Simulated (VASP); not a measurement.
# Ga8N7 (P1) in VASP: single point with PBEsol

Aim: the single point of Ga8N7 with PBEsol.

All numbers are computed with VASP 6.6.1; they aren't measurements. Logs are shortened: lines on timing, memory, paths and dates and some standing lists are left out, and cuts for length are marked.

## Step 1: The cell of the first run

The typed cell holds 15 atoms: a = 6.061 Å, b = 6.061 Å, c = 6.361 Å, α = 105.13°, β = 105.42°, γ = 116.58°.

## Step 2: Single point, PBEsol (atoms taken out)

INCAR reads:

```
PREC = Accurate ; ENCUT = 520
EDIFF = 1E-6 ; ISMEAR = 0
SIGMA = 0.1 ; LREAL = Auto
LASPH = T ; NELM = 60
ALGO = Fast ; ISIF = 2
LWAVE = F ; LCHARG = F
GGA = PS ; NBANDS = 82
KPAR = 4
```

KPOINTS reads:

```
regular mesh
0
Gamma
  7 7 6
```

POSCAR reads:

```
Ga8N7
1.0
   -3.1856860000     -0.0094070000     -5.1562850000
   -3.1855670000      0.0079290000      5.1562120000
    3.1869060000      5.5050100000      0.0092510000
Ga N
8 7
Direct
    0.1682738000      0.1665092673      0.3358733795
    0.6570356319      0.6727295080      0.3307915427
    0.1673714677      0.1658904233      0.8339238186
    0.6668574805      0.6653101401      0.8339932359
    0.0913899029      0.5859430902      0.1713196361
    0.5839288395      0.0783245714      0.1708686651
    0.0819576554      0.5838161243      0.6670783175
    0.5810212623      0.0752313635      0.6577392007
    0.9794493838      0.3543926677      0.3352307098
    0.4777598802      0.8544497841      0.8336826982
    0.9780924600      0.3548775475      0.8339825963
    0.8969673452      0.7723510125      0.1693999899
    0.3958221326      0.2712393469      0.1693452792
    0.8909325779      0.7723941115      0.6647166626
    0.3967023536      0.2705368086      0.6685062257
```

Potentials or basis: VASP PAW PBE potentials, release 64 (Ga_d, N).

On the command line:

```bash
cat potpaw_PBE.64/Ga_d/POTCAR potpaw_PBE.64/N/POTCAR > POTCAR
mpirun -np 4 vasp_std > vasp.out
```

OUTCAR:

```text
PREC = Accurate
   ENCUT = 520
   EDIFF = 1E-6
   ISMEAR = 0
   LREAL = Auto
   LASPH = T
   NELM = 60
   ISIF = 2
   GGA = PS

 ion  position               nearest neighbor table
   1  0.168  0.167  0.336-  15 1.94  12 1.94  13 1.94   9 1.94
   2  0.657  0.673  0.331-  14 1.96  12 1.97  13 1.97
   3  0.167  0.166  0.834-  14 1.94  15 1.94  13 1.95  11 1.95
   4  0.667  0.665  0.834-  15 1.94  14 1.94  12 1.95  10 1.95
   5  0.091  0.586  0.171-   9 1.95  11 1.96  12 1.96
   6  0.584  0.078  0.171-   9 1.95  10 1.95  13 1.96
   7  0.082  0.584  0.667-   9 1.94  10 1.95  11 1.95  14 1.96
   8  0.581  0.075  0.658-  15 1.96  10 1.96  11 1.96
   9  0.979  0.354  0.335-   7 1.94   1 1.94   6 1.95   5 1.95
  10  0.478  0.854  0.834-   7 1.95   4 1.95   6 1.95   8 1.96
  11  0.978  0.355  0.834-   7 1.95   3 1.95   5 1.96   8 1.96
  12  0.897  0.772  0.169-   1 1.94   4 1.95   5 1.96   2 1.97
  13  0.396  0.271  0.169-   1 1.94   3 1.95   6 1.96   2 1.97
  14  0.891  0.772  0.665-   3 1.94   4 1.94   7 1.96   2 1.96
  15  0.397  0.271  0.669-   1 1.94   4 1.94   3 1.94   8 1.96

  LATTYP: Found a triclinic cell.
 ALAT       =    12.1007047501
 B/A-ratio  =     0.6222378170
 C/A-ratio  =     0.5265191824
 COS(alpha) =     0.0003235127
 COS(beta)  =     0.2634509275
 COS(gamma) =     0.9130818218

  Lattice vectors:

 A1 = (   3.1867870000,   5.4876740000, -10.3032460000)
 A2 = (   0.0012200000,   5.4956030000,  -5.1470340000)
 A3 = (   6.3712530000,   0.0014780000,   0.0000730000)

Analysis of symmetry for initial positions (statically):
=====================================================================
 Subroutine PRICEL returns:
 Original cell was already a primitive cell.

 Routine SETGRP: Setting up the symmetry group for a
 triclinic supercell.

 Subroutine GETGRP returns: Found  1 space group operations
 (whereof  1 operations were pure point group operations)
 out of a pool of  2 trial point group operations.

The static configuration has the point symmetry C_1 .

[... 146 lines left out ...]
   POTIM  = 0.5000    time-step for ionic-motion
   TEBEG  =    0.0;   TEEND  =   0.0 temperature during run
   PSTRESS=    0.0 pullay stress
   NELECT =     139.0000    total number of electrons
   NUPDOWN=      -1.0000    fix difference up-down
   EMIN   =  10.00;   EMAX   =-10.00  energy-range for DOS
   EFERMI =   0.00;   METHOD = LEGACY
   ISMEAR =     0;   SIGMA  =   0.10  broadening in eV -4-tet -1-fermi 0-gaus
   EFERMI_NEDOS =   21; number of points for ismear=-14 and -15
   IALGO  =     68    algorithm
   IMIX   =      4    mixing-type and parameters
     AMIX     =   0.40;   BMIX     =  1.00
     AMIX_MAG =   1.60;   BMIX_MAG =  1.00
  volume/ion in A,a.u.               =      12.05        81.35
  Fermi-wavevector in a.u.,A,eV,Ry     =   1.499664  2.833954 30.599402  2.248993
  Thomas-Fermi vector in A             =   2.611265
   LORBIT       =      0    0 simple, 1 ext, 2 COOP (PROOUT), +10 PAW based schemes
   GGA     = PS    functional components
   LHFCALC =     F    Hartree Fock is set to
   AEXX    =    0.0000 exact exchange contribution
   IVDW    =     0    specifies the selected vdW correction
   LEPSILON=     F    determine dielectric tensor
   LRPA    =     F    only Hartree local field effects (RPA)
 non-spin polarized calculation
 RMM-DIIS sequential band-by-band and
 Gauss-broadening in eV      SIGMA  =   0.10
  energy-cutoff  :      520.00
  volume of cell :      180.82
 maximum number of plane-waves:      4909
 NGX is ok and might be reduce to    48

 number of electron     139.0000022 magnetization

 Free energy of the ion-electron system (eV)
  ---------------------------------------------------
  ext. energy  EPLUGINS =         0.00000000
  ---------------------------------------------------
  free energy    TOTEN  =       -93.00430663 eV

  energy without entropy =      -92.99133778  energy(sigma->0) =      -92.99782220

 E-fermi :   7.0492     XC(G=0): -11.7769

 val. band max:        7.0480313114   @ k =  -0.1429   0.4286   0.5000
 cond. band min:       7.0499011631   @ k =   0.4286   0.1429   0.1667
 fundamental gap:      0.0018698517
 Fermi energy:         7.0491586233

 k-point     1 :       0.0000    0.0000    0.0000
  band No.  band energies     occupation
      1     -10.9396      2.00000
      2     -10.1141      2.00000
      3     -10.0866      2.00000
      4      -9.9879      2.00000
      5      -9.9754      2.00000
      6      -9.9596      2.00000
[... 2005 lines left out ...]
     80      12.1591      0.00000
     81      12.2882      0.00000

 [... further k-points ...]

 [bands above 81 left out]

------------------------ aborting loop because EDIFF is reached ----------------------------------------

  FORCE on cell =-STRESS in cart. coord.  units (eV):
  Direction    XX          YY          ZZ          XY          YZ          ZX
  --------------------------------------------------------------------------------------
  -------------------------------------------------------------------------------------
  Total       -0.5727256     -0.7020557     -0.2667066     -0.0149976     -0.0920289     -0.0076224
  in kB       -5.0745776     -6.2204943     -2.3631274     -0.1328846     -0.8154127     -0.0675374
  external PRESSURE =      -4.5527331 kB  Pullay stress =       0.0000000 kB

 VOLUME and BASIS-vectors are now :
 -----------------------------------------------------------------------------
  energy-cutoff  :      520.00
  volume of cell :      180.82
      direct lattice vectors                 reciprocal lattice vectors
    -3.185686000 -0.009407000 -5.156285000    -0.156975004  0.091037627 -0.097120954
    -3.185567000  0.007929000  5.156212000    -0.156977151  0.090712960  0.096819042
     3.186906000  5.505010000  0.009251000    -0.000042142  0.181677622 -0.000305412

 POSITION                                       TOTAL-FORCE (eV/Angst)
 -----------------------------------------------------------------------------------
      0.00390      1.84872     -0.00600        -0.005001     -0.019438      0.025098
     -3.18193      1.82016      0.08393         0.010947      0.026241     -0.007414
      1.59599      4.59050      0.00007         0.015722      0.002184      0.009120
     -1.58593      4.59014     -0.00031        -0.017702     -0.006543      0.008920
     -1.61172      0.94690      2.55160        -0.088977      0.084335     -0.042264
     -1.56518      0.93576     -2.60546         0.089022      0.094336     -0.029285
      0.00504      3.67613      2.59385         0.007678     -0.035196     -0.009667
      0.00555      3.61599     -2.60192        -0.003310     -0.033200     -0.030985
     -3.18081      1.83904     -3.21990        -0.005731      0.030522      0.006603
     -1.58703      4.59171      1.94997         0.020240     -0.076760     -0.017339
     -1.58856      4.58470     -3.20578        -0.020230     -0.085069     -0.014505
     -4.77797      0.93023     -0.64105         0.045488      0.016294      0.068366
     -1.58533      0.93067     -0.64084        -0.045691      0.016427      0.069993
     -3.18036      3.65702     -0.60513        -0.005758      0.005765     -0.012114
      0.00488      3.67855     -0.64438         0.003303     -0.019898     -0.024527
 -----------------------------------------------------------------------------------
    total drift:                               -0.000116     -0.002421      0.007763

  FREE ENERGIE OF THE ION-ELECTRON SYSTEM (eV)
  ---------------------------------------------------
  free  energy   TOTEN  =       -93.0043066275 eV

  energy  without entropy=      -92.9913377801  energy(sigma->0) =      -92.99782220
```

stdout:

```text
POSCAR found type information on POSCAR GaN
 POSCAR found :  2 types and      15 ions
 scaLAPACK will be used
 -----------------------------------------------------------------------------
|                                                                             |
|                                                                             |
|     You enforced a specific xc type in the INCAR file but a different       |
|     I HOPE YOU KNOW WHAT YOU ARE DOING!                                     |
|                                                                             |
 -----------------------------------------------------------------------------

 LDA part: xc-table for (Slater+PW92), standard interpolation
 POSCAR, INCAR and KPOINTS ok, starting setup
 FFT: planning ... GRIDC
 FFT: planning ... GRID_SOFT
 FFT: planning ... GRID
 WAVECAR not read
 entering main loop
WARNING in EDDRMM: call to ZHEGV failed, returncode =   8  4     74
```

Wall time 44 min (4 MPI ranks of Oxide Virtual Turin-like, shared host); peak memory 1.2 GiB.

What came out:

* Free energy: -93.0043 eV
* Pressure: -0.5 GPa
* Largest force: 0.133 eV/Å
* Band gap on the k mesh: zero (an odd number of electrons rules out a gap without spin polarisation)

Forces on the atoms (eV/Å):
```
Ga  -0.005 -0.019  0.025
Ga   0.011  0.026 -0.007
Ga   0.016  0.002  0.009
Ga  -0.018 -0.007  0.009
Ga  -0.089  0.084 -0.042
Ga   0.089  0.094 -0.029
Ga   0.008 -0.035 -0.010
Ga  -0.003 -0.033 -0.031
N   -0.006  0.031  0.007
N    0.020 -0.077 -0.017
N   -0.020 -0.085 -0.015
N    0.045  0.016  0.068
N   -0.046  0.016  0.070
N   -0.006  0.006 -0.012
N    0.003 -0.020 -0.025
```

Levels at points of the mesh, in eV from the Fermi level:
```csv
k point,band 67,band 68,band 69,band 70,band 71,band 72
"(0.00, 0.00, 0.00)",-2.66,-2.49,-2.43,0.69,1.27,1.95
"(0.00, 0.00, 0.50)",-2.84,-2.66,-2.61,-0.71,1.62,1.81
```

Caveat: the cell differs from its parent crystal (atoms taken out); the PAW data sets were made with another functional, which shifts forces and pressure a little; an odd number of electrons without spin polarisation forces a metal; a magnetic or distorted state may lie lower.
